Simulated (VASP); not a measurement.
# Si (P6_222) in VASP: single point with PBE

Aim: the single point of Si with PBE.

Program: VASP 6.6.1. These are calculated values, not measurements. Logs are shortened: lines on timing, memory, paths and dates and some standing lists are left out, and cuts for length are marked.

**1. The cell of the first run**

Symmetry: P6_222, No. 180, hexagonal system. The conventional cell has a = 3.905 Å, b = 3.905 Å, c = 4.117 Å, α = 90.00°, β = 90.00°, γ = 120.00°. Within 3.2 Å of Si (site symmetry 222) lie 4 Si at 2.39 Å.

**2. Single point, PBE**

INCAR reads:

```
SYSTEM = Si
PREC     = Accurate       ! precision mode
ENCUT    = 500            ! plane-wave cutoff, eV
EDIFF    = 1E-6           ! SCF threshold, eV
ISMEAR   = -4             ! smearing method
SIGMA    = 0.1            ! smearing width, eV
LREAL    = .False.        ! projectors in reciprocal space
LASPH    = .True.         ! aspherical terms in the spheres
NELM     = 120            ! most SCF steps
ALGO     = Normal         ! electronic algorithm
ISIF     = 2              ! what is computed and relaxed
LWAVE    = .False.        ! write WAVECAR
LCHARG   = .False.        ! write CHGCAR
GGA      = PE             ! functional
NBANDS   = 13             ! bands
GGA_COMPAT= .False.
```

KPOINTS reads:

```
regular mesh
0
Gamma
  12 12 12
  0 0 0
```

POSCAR reads:

```
Si
1.0
    3.9052280209      0.0000000000      0.0000000000
   -1.9526140104      3.3820266737      0.0000000000
    0.0000000000      0.0000000000      4.1169275560
Si
3
Direct
    0.0000000000      0.5000000000      0.6666666667
    0.5000000000      0.5000000000      0.3333333333
    0.5000000000      0.0000000000      0.0000000000
```

Potentials or basis: VASP PAW PBE potentials, release 64 (Si).

On the command line:

```console
$ cat potpaw_PBE.64/Si/POTCAR > POTCAR
$ mpirun -np 1 vasp_std > vasp.out
```

OUTCAR:

```text
SYSTEM = Si
   PREC = Accurate
   ENCUT = 500
   EDIFF = 1E-6
   ISMEAR = -4
   LREAL = .False.
   LASPH = .True.
   NELM = 120
   ISIF = 2
   GGA = PE

 ion  position               nearest neighbor table
   1  0.000  0.500  0.667-   3 2.39   3 2.39   2 2.39   2 2.39
   2  0.500  0.500  0.333-   3 2.39   3 2.39   1 2.39   1 2.39
   3  0.500  0.000  0.000-   2 2.39   2 2.39   1 2.39   1 2.39

  LATTYP: Found a hexagonal cell.
 ALAT       =     3.9052280209
 C/A-ratio  =     1.0542092636

  Lattice vectors:

 A1 = (   3.9052280209,   0.0000000000,   0.0000000000)
 A2 = (  -1.9526140104,   3.3820266737,   0.0000000000)
 A3 = (   0.0000000000,   0.0000000000,   4.1169275560)

Analysis of symmetry for initial positions (statically):
=====================================================================
 Subroutine PRICEL returns:
 Original cell was already a primitive cell.

 Routine SETGRP: Setting up the symmetry group for a
 hexagonal supercell.

 Subroutine GETGRP returns: Found 12 space group operations
 (whereof  4 operations were pure point group operations)
 out of a pool of 24 trial point group operations.

The static configuration has the point symmetry D_2 .
 The point group associated with its full space group is D_6 .

Analysis of symmetry for dynamics (positions and initial velocities):
=====================================================================
 Subroutine PRICEL returns:
 Original cell was already a primitive cell.

 Routine SETGRP: Setting up the symmetry group for a
 hexagonal supercell.

 Subroutine GETGRP returns: Found 12 space group operations
 (whereof  4 operations were pure point group operations)
 out of a pool of 24 trial point group operations.

The dynamic configuration has the point symmetry D_2 .
 The point group associated with its full space group is D_6 .

 Subroutine INISYM returns: Found 12 space group operations
 (whereof  4 operations are pure point group operations),
 and found     1 'primitive' translations

----------------------------------------------------------------------------------------

                                     Primitive cell

  volume of cell :      54.3747

  direct lattice vectors                    reciprocal lattice vectors
     3.905228021  0.000000000  0.000000000     0.256066994  0.147840348  0.000000000
    -1.952614010  3.382026674  0.000000000     0.000000000  0.295680696  0.000000000
     0.000000000  0.000000000  4.116927556     0.000000000  0.000000000  0.242899586

  length of vectors
     3.905228021  3.905228021  4.116927556     0.295680696  0.295680696  0.242899586

  position of ions in fractional coordinates (direct lattice)
     0.000000000  0.500000000  0.666666667
     0.500000000  0.500000000  0.333333333
     0.500000000  0.000000000  0.000000000

  ion indices of the primitive-cell ions
   primitive index   ion index
                 1           1
                 2           2
                 3           3

----------------------------------------------------------------------------------------

 KPOINTS: regular mesh

Automatic generation of k-mesh.
 Grid dimensions read from file:
 generate k-points for:   12   12   12

 Generating k-lattice:

  Cartesian coordinates                     Fractional coordinates (reciprocal lattice)
     0.021338916  0.012320029  0.000000000     0.083333333  0.000000000  0.000000000
     0.000000000  0.024640058  0.000000000     0.000000000  0.083333333  0.000000000
     0.000000000  0.000000000  0.020241632     0.000000000  0.000000000  0.083333333

  Length of vectors
     0.024640058  0.024640058  0.020241632

  Shift w.r.t. Gamma in fractional coordinates (k-lattice)
     0.000000000  0.000000000  0.000000000

 TETIRR: Found   1758 inequivalent tetrahedra from    10368

 Subroutine IBZKPT returns following result:
 ===========================================

 Found    133 irreducible k-points:

 Following reciprocal coordinates:
            Coordinates               Weight
  0.000000  0.000000  0.000000      1.000000
  0.083333 -0.000000  0.000000      6.000000
  0.166667  0.000000  0.000000      6.000000
  0.250000  0.000000  0.000000      6.000000
  0.333333 -0.000000  0.000000      6.000000
  0.416667 -0.000000  0.000000      6.000000
[... 16 lines left out ...]
  0.250000  0.000000  0.083333     12.000000
  0.333333 -0.000000  0.083333     12.000000
 [... further k-points ...]
   k-points           NKPTS =    133   k-points in BZ     NKDIM =    133   number of bands    NBANDS=     13
   number of dos      NEDOS =    301   number of ions     NIONS =      3
   total plane-waves  NPLWV =  23520
   dimension x,y,z NGX =    28 NGY =   28 NGZ =   30
   dimension x,y,z NGXF=    56 NGYF=   56 NGZF=   60
   ions per type =               3
   NGX,Y,Z   is equivalent  to a cutoff of  11.92, 11.92, 12.11 a.u.
   NGXF,Y,Z  is equivalent  to a cutoff of  23.84, 23.84, 24.23 a.u.
 SYSTEM =  Si
   PREC   = accura    normal or accurate (medium, high low for compatibility)
   ISTART =      0    job   : 0-new  1-cont  2-samecut
   ICHARG =      2    charge: 1-file 2-atom 10-const
   ISPIN  =      1    spin polarized calculation?
   LNONCOLLINEAR =      F non collinear calculations
   LSORBIT =      F    spin-orbit coupling
   LASPH  =      T    aspherical Exc in radial PAW
   ENCUT  =  500.0 eV  36.75 Ry    6.06 a.u.   7.12  7.12  7.51*2*pi/ulx,y,z
   NELM   =    120;   NELMIN=  2; NELMDL= -5     # of ELM steps
   EDIFF  = 0.1E-05   stopping-criterion for ELM
   LREAL  =      F    real-space projection
   EDIFFG = 0.1E-04   stopping-criterion for IOM
   NSW    =      0    number of steps for IOM
   IBRION =     -1    ionic relax: 0-MD 1-quasi-New 2-CG
   NFREE  =      0    steps in history (QN), initial steepest desc. (CG)
   ISIF   =      2    stress and relaxation
   ISYM   =      2    0-nonsym 1-usesym 2-fastsym
   POTIM  = 0.5000    time-step for ionic-motion
   TEBEG  =    0.0;   TEEND  =   0.0 temperature during run
   PSTRESS=    0.0 pullay stress
   NELECT =      12.0000    total number of electrons
   NUPDOWN=      -1.0000    fix difference up-down
   EMIN   =  10.00;   EMAX   =-10.00  energy-range for DOS
   EFERMI =   0.00;   METHOD = LEGACY
   ISMEAR =    -4;   SIGMA  =   0.10  broadening in eV -4-tet -1-fermi 0-gaus
   EFERMI_NEDOS =   21; number of points for ismear=-14 and -15
   IALGO  =     38    algorithm
   IMIX   =      4    mixing-type and parameters
     AMIX     =   0.40;   BMIX     =  1.00
     AMIX_MAG =   1.60;   BMIX_MAG =  1.00
  volume/ion in A,a.u.               =      18.12       122.31
  Fermi-wavevector in a.u.,A,eV,Ry     =   0.989319  1.869542 13.316731  0.978752
  Thomas-Fermi vector in A             =   2.120909
   LORBIT       =      0    0 simple, 1 ext, 2 COOP (PROOUT), +10 PAW based schemes
   GGA     = PE    functional components
   LHFCALC =     F    Hartree Fock is set to
   AEXX    =    0.0000 exact exchange contribution
   IVDW    =     0    specifies the selected vdW correction
   LEPSILON=     F    determine dielectric tensor
   LRPA    =     F    only Hartree local field effects (RPA)
 non-spin polarized calculation
 Fermi weights with tetrahedron method witout Bloechl corrections
  energy-cutoff  :      500.00
  volume of cell :       54.37
 maximum number of plane-waves:      1413
   NGX = 15   NGY = 15   NGZ = 15

 number of electron      11.9999999 magnetization

 Free energy of the ion-electron system (eV)
  ---------------------------------------------------
  ext. energy  EPLUGINS =         0.00000000
  ---------------------------------------------------
  free energy    TOTEN  =       -15.66724328 eV

  energy without entropy =      -15.66724328  energy(sigma->0) =      -15.66724328

 E-fermi :   7.3220     XC(G=0): -10.0230

 val. band max:        7.4412256295   @ k =   0.0000   0.0000   0.5000
 cond. band min:       7.2509083681   @ k =   0.5000   0.0000   0.5000
 fundamental gap:     -0.1903172614
 Fermi energy:         7.3219743955

 k-point     1 :       0.0000    0.0000    0.0000
  band No.  band energies     occupation
      1      -5.5878      2.00000
      2       2.1557      2.00000
      3       2.1557      2.00000
      4       3.9591      2.00000
      5       6.5485      2.00000
      6       6.5485      2.00000
      7       8.1609      0.00000
      8       8.1609      0.00000
      9      10.8536      0.00000
     10      12.2640      0.00000
     11      12.2640      0.00000
     12      12.9605      0.00000
     13      14.7577      0.00000

 k-point     2 :       0.0833   -0.0000    0.0000
  band No.  band energies     occupation
      1      -5.5073      2.00000
      2       2.0559      2.00000
      3       2.2042      2.00000
      4       3.7689      2.00000
      5       6.0352      2.00000
      6       6.2381      2.00000
      7       8.5828      0.00000
      8       8.8450      0.00000
      9      11.2245      0.00000
     10      11.6774      0.00000
     11      11.9351      0.00000
     12      13.1867      0.00000
     13      14.2975      0.00000

 k-point     3 :       0.1667    0.0000    0.0000
  band No.  band energies     occupation
      1      -5.2673      2.00000
      2       1.5808      2.00000
      3       2.3394      2.00000
      4       3.5396      2.00000
      5       5.3373      2.00000
      6       5.7427      2.00000
      7       9.2737      0.00000
      8      10.0335      0.00000
      9      10.8874      0.00000
     10      10.9405      0.00000
     11      12.2966      0.00000
     12      13.1352      0.00000
     13      13.7687      0.00000
[... 305 lines left out ...]
 k-point    23 :       0.2500    0.0000    0.0833
  band No.  band energies     occupation
      1      -4.8169      2.00000
      2       0.5834      2.00000
      3       2.0826      2.00000
      4       4.0921      2.00000
      5       4.8313      2.00000
      6       5.4777      2.00000
      7       8.5883      0.00000
      8      10.1897      0.00000
      9      11.2404      0.00000
     10      11.4170      0.00000
     11      12.1464      0.00000
     12      12.6213      0.00000
     13      14.0052      0.00000

 k-point    24 :       0.3333   -0.0000    0.0833
  band No.  band energies     occupation
      1      -4.2849      2.00000
      2      -0.3771      2.00000
      3       2.2485      2.00000
      4       4.1687      2.00000
      5       4.4491      2.00000
      6       5.3081      2.00000
      7       7.8587      0.00000
      8       9.6088      0.00000
      9      11.1524      0.00000
     10      11.6837      0.00000
     11      12.8032      0.00000
     12      13.3786      0.00000
     13      14.3434      0.00000

 [... further k-points ...]

------------------------ aborting loop because EDIFF is reached ----------------------------------------

  FORCE on cell =-STRESS in cart. coord.  units (eV):
  Direction    XX          YY          ZZ          XY          YZ          ZX
  --------------------------------------------------------------------------------------
  -------------------------------------------------------------------------------------
  Total       -0.0307427     -0.0307427     -0.0079303     -0.0000000      0.0000000      0.0000000
  in kB       -0.9058488     -0.9058488     -0.2336689     -0.0000000      0.0000000      0.0000000
  external PRESSURE =      -0.6817888 kB  Pullay stress =       0.0000000 kB

 VOLUME and BASIS-vectors are now :
 -----------------------------------------------------------------------------
  energy-cutoff  :      500.00
  volume of cell :       54.37
      direct lattice vectors                 reciprocal lattice vectors
     3.905228021  0.000000000  0.000000000     0.256066994  0.147840348  0.000000000
    -1.952614010  3.382026674  0.000000000     0.000000000  0.295680696  0.000000000
     0.000000000  0.000000000  4.116927556     0.000000000  0.000000000  0.242899586

 POSITION                                       TOTAL-FORCE (eV/Angst)
 -----------------------------------------------------------------------------------
     -0.97631      1.69101      2.74462        -0.000000     -0.000000     -0.000000
      0.97631      1.69101      1.37231         0.000000     -0.000000      0.000000
      1.95261      0.00000      0.00000         0.000000      0.000000     -0.000000
 -----------------------------------------------------------------------------------
    total drift:                                0.000000     -0.000000      0.000000

  FREE ENERGIE OF THE ION-ELECTRON SYSTEM (eV)
  ---------------------------------------------------
  free  energy   TOTEN  =       -15.6672432798 eV

  energy  without entropy=      -15.6672432798  energy(sigma->0) =      -15.66724328
```

It took 64 s on 1 thread of Intel Xeon 8481C, shared host; peak memory 0.2 GiB.

Results:

| Quantity | Value |
| --- | --- |
| Free energy | -15.6672 eV |
| Pressure | -0.1 GPa |
| Band gap on the k mesh | zero (bands 6 and 7 overlap by 0.19 eV) |

Caveat: semilocal functionals underestimate gaps, and a narrow one can read as zero; tetrahedron occupations give inexact forces and stress in metals.
